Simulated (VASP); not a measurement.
**LiF: single point with PBEsol**

LiF:

```
Li F
1.0
     0.00000    2.34202    2.34202
     2.34202    0.00000    2.34202
     2.34202    2.34202    0.00000
Li F
1 1
Direct
  0.00000 0.00000 0.00000
  0.50000 0.50000 0.50000
```

```yaml
Program: VASP 6.6.1
Task: single point
Functional: PBEsol
Potentials_or_basis: VASP PAW PBE potentials, release 64 (Li_sv, F)
Cutoff: 750 eV
k_mesh: 6 × 6 × 6
Occupations: gaussian, width 0.1 eV
Spin: no spin polarisation
Dipole_correction: no
Further_INCAR_settings: ALGO = Normal; EDIFF = 1e-06; NBANDS = 12
```

```yaml
Pressure: -13.1 GPa
Band_gap_on_the_k_mesh: 5.92 eV, direct
```

Levels at points of the mesh, in eV from the valence-band top:
```
           k point  band 1  band 2  band 3  band 4  band 5  band 6  band 7  band 8  band 9  band 10
(0.00, 0.00, 0.00)  -41.64  -18.94    0.00    0.00    0.00    5.92   18.54   18.54   18.54    19.93
(0.50, 0.00, 0.00)  -41.63  -18.77   -1.44   -0.12   -0.12    8.55   12.01   15.37   15.37    23.03
(0.50, 0.50, 0.00)  -41.63  -18.70   -1.57   -0.51   -0.51   11.08   12.67   14.04   15.47    15.47
```

Run time: 10 s on 1 thread of Intel(R) Xeon(R) Platinum 8259CL CPU @ 2.50GHz (Skylake/Cascade Lake), with other jobs on the host, peak memory 0.16 GiB.

Caveat: the PAW data sets were made with another functional, which shifts forces and pressure a little. A hybrid or GW would open this gap; PBEsol tends to underestimate it.
